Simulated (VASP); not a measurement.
**Hf6NbO16 (a cell with a defect): single point with PBE**

Hf6NbO16 (a cell with a defect):

```
Hf Nb O
1.0
    -0.89291    5.21249    5.27760
     4.26871    0.00000    5.27256
     5.16162    5.21249   -0.00503
Hf Nb O
6 1 16
Direct
  0.44883 0.25638 0.02564
  0.92362 0.77578 0.50716
  0.02252 0.77384 0.93331
  0.05814 0.23584 0.48623
  0.55456 0.73127 0.97000
  0.98888 0.22114 0.05186
  0.49466 0.30607 0.45912
  0.09148 0.86908 0.61030
  0.66661 0.32903 0.06571
  0.10212 0.41177 0.13265
  0.61347 0.94221 0.64252
  0.35135 0.64217 0.92660
  0.85982 0.16835 0.37812
  0.39259 0.13730 0.35379
  0.89988 0.57976 0.86146
  0.30541 0.01265 0.06482
  0.82472 0.51569 0.54577
  0.07178 0.11164 0.79811
  0.56084 0.58015 0.28303
  0.19929 0.48752 0.46255
  0.70013 0.96287 0.96445
  0.43446 0.34760 0.71225
  0.95744 0.87610 0.19069
```

```
Program                : VASP 6.6.1
Task                   : single point
Functional             : PBE
Potentials or basis    : VASP PAW PBE potentials, release 64 (Hf_pv, Nb_sv, O)
Cutoff                 : 520 eV
k mesh                 : 2 × 2 × 2, shifted
Occupations            : fermi-dirac, width 0.01 eV
Spin                   : no spin polarisation
Dipole correction      : no
Charge                 : -3
Further INCAR settings : ALGO = Normal; EDIFF = 1e-06; NBANDS = 102; NELECT = 172.0
```

| Item | Value |
| --- | --- |
| Largest force | 0.399 eV/Å |

Forces on the atoms (eV/Å):
```
Hf  -0.151 -0.012  0.143
Hf  -0.114 -0.102 -0.237
Hf   0.039 -0.022  0.324
Hf   0.008  0.078  0.152
Hf  -0.092  0.149  0.130
Hf  -0.138 -0.004 -0.226
Nb  -0.064  0.201  0.300
O    0.033 -0.038  0.009
O   -0.150 -0.147  0.130
O   -0.026  0.002 -0.053
O   -0.060  0.019 -0.285
O    0.113  0.077 -0.212
O    0.011  0.016 -0.051
O    0.000 -0.150 -0.020
O    0.094 -0.047  0.029
O    0.010 -0.051  0.131
O   -0.002  0.079  0.185
O    0.079 -0.174 -0.193
O    0.212 -0.314 -0.126
O   -0.031 -0.053 -0.225
O   -0.016  0.080 -0.228
O    0.179  0.254  0.079
O    0.066  0.159  0.243
```

Levels at points of the mesh, in eV from the Fermi level:
| k point | band 83 | band 84 | band 85 | band 86 | band 87 | band 88 | band 89 | band 90 |
| --- | --- | --- | --- | --- | --- | --- | --- | --- |
| (0.25, 0.25, 0.25) | -0.70 | -0.61 | -0.48 | -0.39 | 2.90 | 3.48 | 4.05 | 4.26 |

Run time: 8.5 min on 1 thread of Oxide Virtual Turin-like Processor, with other jobs on the host, peak memory 0.47 GiB.

Caveat: the k points lie up to 0.55 Å⁻¹ apart; the cell carries a net charge on a neutralising background, which shifts energy and pressure; the cell is charged against a uniform background, so pressure and absolute levels hang on convention; spin-orbit coupling is left out, which moves the levels of the heavy elements.
